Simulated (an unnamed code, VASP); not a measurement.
# Sr in VASP and in the unnamed code

The input INCAR:

```
SYSTEM = Sr
PREC     = Accurate       ! precision mode
ENCUT    = 520            ! plane-wave cutoff, eV
EDIFF    = 1E-6           ! SCF threshold, eV
ISMEAR   = -1             ! smearing method
SIGMA    = 0.1            ! smearing width, eV
LREAL    = .False.        ! projectors in reciprocal space
LASPH    = .True.         ! aspherical terms in the spheres
NELM     = 60             ! most SCF steps
ALGO     = Normal         ! electronic algorithm
ISIF     = 2              ! what is computed and relaxed
LWAVE    = .False.        ! write WAVECAR
LCHARG   = .False.        ! write CHGCAR
GGA      = CA             ! functional
NBANDS   = 28             ! bands
```

KPOINTS

```
Automatic mesh
0
Gamma
  10 10 3
  0 0 0
```

POSCAR

```
Sr
1.0
    3.9904128071      0.0000000000      0.0000000000
   -1.9952064035      3.4557988625      0.0000000000
    0.0000000000      0.0000000000     13.0528622604
Sr
4
Direct
    0.0000000000      0.0000000000      1.0000000000
    0.0000000000      0.0000000000      0.5000000000
    0.3333333333      0.6666666667      0.2500000000
    0.6666666667      0.3333333333      0.7500000000
```

Input for the unnamed code:

```yaml
crystal:
  lattice:
    - [3.9904128071, 0.0, 0.0]
    - [-1.9952064035, 3.4557988625, 0.0]
    - [0.0, 0.0, 13.0528622604]
  atoms:
    - { symbol: Sr, position: [0.0, 0.0, 1.0] }
    - { symbol: Sr, position: [0.0, 0.0, 0.5] }
    - { symbol: Sr, position: [0.3333333333, 0.6666666667, 0.25] }
    - { symbol: Sr, position: [0.6666666667, 0.3333333333, 0.75] }
hamiltonian:
  xc: lda
  pseudopotentials:
    kind: paw
    paw:
      Sr: "pseudopotentials/Sr.paw"
basis:
  ecutwfc: 420
  fft_grid_basis: typed
kpoints:
  mp_grid: { grid: [10, 10, 3], shift: [0, 0, 0] }
magnetization:
  spin_polarized: false
scf:
  occupations: { method: fermi_dirac, width: 0.1 }
  lower_state_search: "off"
output:
  stress: true
```

Alike in both runs: task single point; functional LDA; k mesh 10 × 10 × 3; occupations fermi-dirac, width 0.1 eV; no spin polarisation.

|  | VASP | unnamed code |
| --- | --- | --- |
| version | VASP 6.6.1 | unnamed code |
| potentials or method | VASP PAW LDA potentials, release 64 (Sr_sv), cutoff 520 eV | plane waves (420 eV) with PAW, scalar-relativistic |
| valence electrons in the cell | 40 | 40 |

```csv
,VASP,unnamed code,unnamed code less VASP
pressure (GPa),1.2,1.2,0.00
```

LDA's correlation is that of Perdew and Zunger in VASP and of Perdew and Wang (1992) in the unnamed code.
